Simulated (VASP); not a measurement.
# CoSn2 (I4/mcm) in VASP: notebook

Runs on CoSn2. Level: PBEsol. Tasks: single point.

Everything below comes from runs of VASP 6.6.1. Logs are shortened: lines on timing, memory, paths and dates and some standing lists are left out, and cuts for length are marked.

## (1) The cell of the first run

It takes space group I4/mcm (No. 140, tetragonal). Conventional cell: a = 6.322 Å, b = 6.322 Å, c = 5.420 Å, α = 90.00°, β = 90.00°, γ = 90.00°. Within 3.6 Å of Sn (site symmetry m2m) lie 4 Co at 2.74 Å and 11 Sn at 2.83 to 3.37 Å. Within 3.6 Å of Co (site symmetry 422) lie 2 Co at 2.71 Å and 8 Sn at 2.74 Å.

## (2) Single point, PBEsol, collinear spin, ferromagnetic start (18.05 Å³/atom)

Input file INCAR:

```
ALGO     = Normal         # electronic algorithm
EDIFF    = 1E-6           # SCF threshold, eV
ENCUT    = 520            # plane-wave cutoff, eV
GGA      = PS             # functional
ISIF     = 2              # what is computed and relaxed
ISMEAR   = -1             # smearing method
ISPIN    = 2              # spin polarisation
LASPH    = True           # aspherical terms in the spheres
LCHARG   = False          # write CHGCAR
LMAXMIX  = 4              # l up to which the mixer works
LORBIT   = 11             # projections on sites
LREAL    = False          # projectors in reciprocal space
LWAVE    = False          # write WAVECAR
MAGMOM   = 0 0 0 0 2 2    # initial moments
NBANDS   = 50             # bands
NELM     = 150            # most SCF steps
PREC     = Accurate       # precision mode
SIGMA    = 0.05           # smearing width, eV
```

Input file KPOINTS:

```
k-points
0
Gamma
  7 7 7
```

Input file POSCAR:

```
CoSn2
1.0
   -3.1611402960      3.1611402960      2.7101873677
    3.1611402960     -3.1611402960      2.7101873677
    3.1611402960      3.1611402960     -2.7101873677
Sn Co
4 2
Direct
    0.8420000000      0.6580000000      0.5000000000
    0.3420000000      0.8420000000      0.1840000000
    0.1580000000      0.3420000000      0.5000000000
    0.6580000000      0.1580000000      0.8160000000
    0.7500000000      0.7500000000      0.0000000000
    0.2500000000      0.2500000000      0.0000000000
```

Potentials or basis: VASP PAW PBE potentials, release 64 (Sn_d, Co).

Run with:

```sh
$ cat potpaw_PBE.64/Sn_d/POTCAR potpaw_PBE.64/Co/POTCAR > POTCAR
$ mpirun -np 1 vasp_std > vasp.out
```

OUTCAR:

```text
EDIFF = 1E-6
   ENCUT = 520
   GGA = PS
   ISIF = 2
   ISMEAR = -1
   ISPIN = 2
   LASPH = True
   LORBIT = 11
   LREAL = False
   NELM = 150
   PREC = Accurate

 ion  position               nearest neighbor table
   1  0.842  0.658  0.500-   6 2.74   5 2.74   5 2.74   6 2.74   3 2.83   3 3.17   3 3.17   4 3.37
                             2 3.37   4 3.37   2 3.37   2 3.37   4 3.37   2 3.37   4 3.37
   2  0.342  0.842  0.184-   5 2.74   6 2.74   6 2.74   5 2.74   4 2.83   4 3.17   4 3.17   3 3.37
                             1 3.37   1 3.37   3 3.37   3 3.37   1 3.37   1 3.37   3 3.37
   3  0.158  0.342  0.500-   5 2.74   6 2.74   6 2.74   5 2.74   1 2.83   1 3.17   1 3.17   4 3.37
                             2 3.37   4 3.37   2 3.37   4 3.37   2 3.37   4 3.37   2 3.37
   4  0.658  0.158  0.816-   6 2.74   5 2.74   5 2.74   6 2.74   2 2.83   2 3.17   2 3.17   3 3.37
                             1 3.37   1 3.37   3 3.37   1 3.37   3 3.37   1 3.37   3 3.37
   5  0.750  0.750  0.000-   6 2.71   6 2.71   1 2.74   2 2.74   4 2.74   2 2.74   1 2.74   4 2.74
                             3 2.74   3 2.74
   6  0.250  0.250  0.000-   5 2.71   5 2.71   2 2.74   3 2.74   4 2.74   1 2.74   3 2.74   1 2.74
                             4 2.74   2 2.74

  LATTYP: Found a body centered tetragonal cell.
 ALAT       =     6.3222805920
 C/A-ratio  =     0.8573448547

  Lattice vectors:

 A1 = (  -3.1611402960,   3.1611402960,   2.7101873677)
 A2 = (   3.1611402960,  -3.1611402960,   2.7101873677)
 A3 = (   3.1611402960,   3.1611402960,  -2.7101873677)

Analysis of symmetry for initial positions (statically):
=====================================================================
 Subroutine PRICEL returns:
 Original cell was already a primitive cell.

 Routine SETGRP: Setting up the symmetry group for a
 body centered tetragonal supercell.

 Subroutine GETGRP returns: Found 16 space group operations
 (whereof  8 operations were pure point group operations)
 out of a pool of 16 trial point group operations.

The static configuration has the point symmetry C_4h.
 The point group associated with its full space group is D_4h.

Analysis of symmetry for dynamics (positions and initial velocities):
=====================================================================
 Subroutine PRICEL returns:
 Original cell was already a primitive cell.

 Routine SETGRP: Setting up the symmetry group for a
 body centered tetragonal supercell.

 Subroutine GETGRP returns: Found 16 space group operations
 (whereof  8 operations were pure point group operations)
 out of a pool of 16 trial point group operations.

The dynamic configuration has the point symmetry C_4h.
 The point group associated with its full space group is D_4h.

Analysis of structural, dynamic, and magnetic symmetry:
=====================================================================
 Subroutine PRICEL returns:
 Original cell was already a primitive cell.

 Routine SETGRP: Setting up the symmetry group for a
 body centered tetragonal supercell.

 Subroutine GETGRP returns: Found 16 space group operations
 (whereof  8 operations were pure point group operations)
 out of a pool of 16 trial point group operations.

The overall configuration has the point symmetry C_4h.
 The point group associated with its full space group is D_4h.

 Subroutine INISYM returns: Found 16 space group operations
 (whereof  8 operations are pure point group operations),
 and found     1 'primitive' translations

----------------------------------------------------------------------------------------

                                     Primitive cell

  volume of cell :     108.3295

  direct lattice vectors                    reciprocal lattice vectors
    -3.161140296  3.161140296  2.710187368     0.000000000  0.158170772  0.184489090
     3.161140296 -3.161140296  2.710187368     0.158170772  0.000000000  0.184489090
     3.161140296  3.161140296 -2.710187368     0.158170772  0.158170772  0.000000000

  length of vectors
     5.227880212  5.227880212  5.227880212     0.243010735  0.243010735  0.223687250

  position of ions in fractional coordinates (direct lattice)
     0.842000000  0.658000000  0.500000000
     0.342000000  0.842000000  0.184000000
[... 67 lines left out ...]
   k-points           NKPTS =     40   k-points in BZ     NKDIM =     40   number of bands    NBANDS=     50
   number of dos      NEDOS =    301   number of ions     NIONS =      6
   total plane-waves  NPLWV =  64000
   dimension x,y,z NGX =    40 NGY =   40 NGZ =   40
   dimension x,y,z NGXF=    80 NGYF=   80 NGZF=   80
   ions per type =               4   2
   NGX,Y,Z   is equivalent  to a cutoff of  12.72, 12.72, 12.72 a.u.
   NGXF,Y,Z  is equivalent  to a cutoff of  25.44, 25.44, 25.44 a.u.
 SYSTEM =  unknown system
   PREC   = accura    normal or accurate (medium, high low for compatibility)
   ISTART =      0    job   : 0-new  1-cont  2-samecut
   ICHARG =      2    charge: 1-file 2-atom 10-const
   ISPIN  =      2    spin polarized calculation?
   LNONCOLLINEAR =      F non collinear calculations
   LSORBIT =      F    spin-orbit coupling
   LASPH  =      T    aspherical Exc in radial PAW
   ENCUT  =  520.0 eV  38.22 Ry    6.18 a.u.   9.72  9.72  9.72*2*pi/ulx,y,z
   NELM   =    150;   NELMIN=  2; NELMDL= -5     # of ELM steps
   EDIFF  = 0.1E-05   stopping-criterion for ELM
   LREAL  =      F    real-space projection
   EDIFFG = 0.1E-04   stopping-criterion for IOM
   NSW    =      0    number of steps for IOM
   IBRION =     -1    ionic relax: 0-MD 1-quasi-New 2-CG
   NFREE  =      0    steps in history (QN), initial steepest desc. (CG)
   ISIF   =      2    stress and relaxation
   ISYM   =      2    0-nonsym 1-usesym 2-fastsym
   POTIM  = 0.5000    time-step for ionic-motion
   TEBEG  =    0.0;   TEEND  =   0.0 temperature during run
   PSTRESS=    0.0 pullay stress
   NELECT =      74.0000    total number of electrons
   NUPDOWN=      -1.0000    fix difference up-down
   EMIN   =  10.00;   EMAX   =-10.00  energy-range for DOS
   EFERMI =   0.00;   METHOD = LEGACY
   ISMEAR =    -1;   SIGMA  =   0.05  broadening in eV -4-tet -1-fermi 0-gaus
   EFERMI_NEDOS =   21; number of points for ismear=-14 and -15
   IALGO  =     38    algorithm
   IMIX   =      4    mixing-type and parameters
     AMIX     =   0.40;   BMIX     =  1.00
     AMIX_MAG =   1.60;   BMIX_MAG =  1.00
  volume/ion in A,a.u.               =      18.05       121.84
  Fermi-wavevector in a.u.,A,eV,Ry     =   1.441794  2.724595 28.283370  2.078769
  Thomas-Fermi vector in A             =   2.560386
   LORBIT       =     11    0 simple, 1 ext, 2 COOP (PROOUT), +10 PAW based schemes
   GGA     = PS    functional components
   LHFCALC =     F    Hartree Fock is set to
   AEXX    =    0.0000 exact exchange contribution
   IVDW    =     0    specifies the selected vdW correction
   LEPSILON=     F    determine dielectric tensor
   LRPA    =     F    only Hartree local field effects (RPA)
 spin polarized calculation
  energy-cutoff  :      520.00
  volume of cell :      108.33
 maximum number of plane-waves:      2942
   NGX = 19   NGY = 19   NGZ = 19

 number of electron      73.9999993 magnetization      -0.0016036

 number of electron      73.9999993 magnetization       0.0007809

 Free energy of the ion-electron system (eV)
  ---------------------------------------------------
  ext. energy  EPLUGINS =         0.00000000
  ---------------------------------------------------
  free energy    TOTEN  =       -33.16497603 eV

  energy without entropy =      -33.14222088  energy(sigma->0) =      -33.15359846

 E-fermi :  10.5988     XC(G=0): -12.0160

 val. band max:       10.5892978763   @ k =   0.4286   0.2857   0.1429
 cond. band min:      10.5988478082   @ k =  -0.2857  -0.2857   0.1429
 fundamental gap:      0.0095499319
 Fermi energy:        10.5988135307

 spin component 1

 k-point     1 :       0.0000    0.0000    0.0000
  band No.  band energies     occupation
      1     -10.9345      1.00000
      2     -10.9024      1.00000
      3     -10.8651      1.00000
      4     -10.8396      1.00000
      5     -10.8396      1.00000
      6     -10.8392      1.00000
[... 1237 lines left out ...]
     48      16.8867      0.00000
     49      18.3533      0.00000

 [... further k-points ...]

 spin component 2

 k-point     1 :       0.0000    0.0000    0.0000
  band No.  band energies     occupation
      1     -10.9345      1.00000
      2     -10.9024      1.00000
      3     -10.8651      1.00000
      4     -10.8396      1.00000
      5     -10.8396      1.00000
      6     -10.8392      1.00000
[... 1237 lines left out ...]
     48      16.8867      0.00000
     49      18.3534      0.00000

 [... further k-points ...]

 [bands above 49 left out]

------------------------ aborting loop because EDIFF is reached ----------------------------------------

  FORCE on cell =-STRESS in cart. coord.  units (eV):
  Direction    XX          YY          ZZ          XY          YZ          ZX
  --------------------------------------------------------------------------------------
  -------------------------------------------------------------------------------------
  Total       -1.2736411     -1.2736411     -1.4836741      0.0000000     -0.0000000      0.0000000
  in kB      -18.8369600    -18.8369600    -21.9433151      0.0000000     -0.0000000      0.0000000
  external PRESSURE =     -19.8724117 kB  Pullay stress =       0.0000000 kB

 VOLUME and BASIS-vectors are now :
 -----------------------------------------------------------------------------
  energy-cutoff  :      520.00
  volume of cell :      108.33
      direct lattice vectors                 reciprocal lattice vectors
    -3.161140296  3.161140296  2.710187368     0.000000000  0.158170772  0.184489090
     3.161140296 -3.161140296  2.710187368     0.158170772  0.000000000  0.184489090
     3.161140296  3.161140296 -2.710187368     0.158170772  0.158170772  0.000000000

 POSITION                                       TOTAL-FORCE (eV/Angst)
 -----------------------------------------------------------------------------------
      0.99892      2.16222      2.71019         0.627012     -0.627012      0.000000
      2.16222     -0.99892      2.71019        -0.627012     -0.627012      0.000000
      2.16222      0.99892      0.00000        -0.627012      0.627012      0.000000
      0.99892      4.16006      0.00000         0.627012      0.627012     -0.000000
      0.00000      0.00000      4.06528         0.000000      0.000000     -0.000000
      0.00000      0.00000      1.35509         0.000000      0.000000     -0.000000
 -----------------------------------------------------------------------------------
    total drift:                                0.000000      0.000000     -0.000000

  FREE ENERGIE OF THE ION-ELECTRON SYSTEM (eV)
  ---------------------------------------------------
  free  energy   TOTEN  =       -33.1649760339 eV

  energy  without entropy=      -33.1422208848  energy(sigma->0) =      -33.15359846

 total charge

# of ion       s       p       d       tot
------------------------------------------
    1        1.168   1.134  10.040  12.342
    2        1.168   1.134  10.040  12.342
    3        1.168   1.134  10.040  12.342
    4        1.168   1.134  10.040  12.342
    5        0.370   0.390   7.452   8.213
    6        0.370   0.390   7.452   8.213
--------------------------------------------------
tot          5.414   5.316  55.066  65.795

 magnetization (x)

# of ion       s       p       d       tot
------------------------------------------
    1       -0.000  -0.000  -0.000  -0.000
    2       -0.000  -0.000  -0.000  -0.000
    3       -0.000  -0.000  -0.000  -0.000
    4       -0.000  -0.000  -0.000  -0.000
    5        0.000   0.000   0.000   0.000
    6        0.000   0.000   0.000   0.000
--------------------------------------------------
tot         -0.000  -0.000   0.000   0.000
```

It took 4.9 min on 1 thread of Intel Xeon 6975P-C (Granite Rapids), shared host; peak memory 0.48 GiB.

What came out:

- Free energy: -33.1650 eV
- Pressure: -2.0 GPa
- Largest force: 0.887 eV/Å
- Band gap on the k mesh: zero (filled and empty bands overlap)
- Net moment: 0.00 μB per cell
- Valence electrons inside the program's atomic spheres: Sn 12.34; Co 8.21

Forces on the atoms (eV/Å):
```
Sn   0.627 -0.627  0.000
Sn  -0.627 -0.627  0.000
Sn  -0.627  0.627  0.000
Sn   0.627  0.627  0.000
Co   0.000  0.000  0.000
Co   0.000  0.000  0.000
```

Levels at points of the mesh, in eV from the Fermi level:
Spin up:
```csv
k point,band 33,band 34,band 35,band 36,band 37,band 38,band 39,band 40,band 41,band 42
"(0.00, 0.00, 0.00)",-1.91,-1.52,-1.07,-0.98,-0.51,-0.51,0.37,0.44,0.50,0.50
```
Spin down:
| k point | band 33 | band 34 | band 35 | band 36 | band 37 | band 38 | band 39 | band 40 | band 41 | band 42 |
| --- | --- | --- | --- | --- | --- | --- | --- | --- | --- | --- |
| (0.00, 0.00, 0.00) | -1.91 | -1.52 | -1.07 | -0.98 | -0.51 | -0.51 | 0.37 | 0.44 | 0.51 | 0.51 |

Caveat: the moments typed at the start vanished in this run; the PAW data sets were made with another functional, which shifts forces and pressure a little; spin-orbit coupling is left out, which moves the levels of the heavy elements.

## (3) Single point, PBEsol, collinear spin, ferromagnetic start (19.53 Å³/atom)

This run uses another cell than the first one, of 19.53 Å³/atom.

Input file INCAR:

```
SYSTEM = CoSn2
  PREC = Accurate
  ENCUT = 520
  EDIFF = 1E-7
  ISMEAR = -1
  SIGMA = 0.05
  LREAL = .False.
  LASPH = .True.
  NELM = 150
  ALGO = Normal
  ISIF = 2
  LWAVE = .False.
  LCHARG = .False.
  ISPIN = 2
  MAGMOM = 0 0 0 0 2 2
  LORBIT = 11
  LMAXMIX = 4
  GGA = PS
  NBANDS = 50
```

Input file KPOINTS:

```
Automatic mesh
0
Gamma
  7 7 7
  0 0 0
```

Edit POSCAR of step 2 so:

```diff
@@ -2,5 +2,5 @@
 1.0
-   -3.1611402960      3.1611402960      2.7101873677
-    3.1611402960     -3.1611402960      2.7101873677
-    3.1611402960      3.1611402960     -2.7101873677
+   -3.2449178074      3.2449178074      2.7820135860
+    3.2449178074     -3.2449178074      2.7820135860
+    3.2449178074      3.2449178074     -2.7820135860
 Sn Co
```

Potentials or basis: VASP PAW PBE potentials, release 64 (Sn_d, Co).

Run with:

```sh
$ cat potpaw_PBE.64/Sn_d/POTCAR potpaw_PBE.64/Co/POTCAR > POTCAR
$ mpirun -np 1 vasp_std > vasp.out
```

Wall time 5.3 min (1 thread of Intel Xeon Platinum 8559C (Emerald Rapids), shared host); peak memory 0.49 GiB.

The run converged. Its results:

* Free energy: -32.8487 eV
* Pressure: -9.0 GPa
* Largest force: 0.777 eV/Å
* Band gap on the k mesh: zero (filled and empty bands overlap)
* Net moment: 0.00 μB per cell
* Valence electrons inside the program's atomic spheres: Sn 12.25; Co 8.09

Forces in eV/Å, atoms in the order of the input:
```
Sn   0.550 -0.550  0.000
Sn  -0.550 -0.550  0.000
Sn  -0.550  0.550  0.000
Sn   0.550  0.550  0.000
Co   0.000  0.000  0.000
Co   0.000  0.000  0.000
```

Stress tensor (GPa, compression positive):
```
-9.04  0.00  0.00
 0.00 -9.04  0.00
 0.00  0.00 -8.95
```

Levels at points of the mesh, in eV from the Fermi level:
Spin up:
| k point | band 34 | band 35 | band 36 | band 37 | band 38 | band 39 | band 40 | band 41 |
| --- | --- | --- | --- | --- | --- | --- | --- | --- |
| (0.00, 0.00, 0.00) | -1.36 | -0.93 | -0.88 | -0.44 | -0.44 | 0.37 | 0.37 | 0.38 |
Spin down:
```
           k point  band 33  band 34  band 35  band 36  band 37  band 38  band 39  band 40  band 41  band 42
(0.00, 0.00, 0.00)    -1.68    -1.36    -0.93    -0.88    -0.44    -0.44     0.37     0.37     0.38     0.40
```

Caveat: the cell stands under tension; the moments typed at the start vanished in this run; the PAW data sets were made with another functional, which shifts forces and pressure a little; spin-orbit coupling is left out, which moves the levels of the heavy elements.

The gap in the log of VASP goes by the Fermi energy; the results here count the filled bands.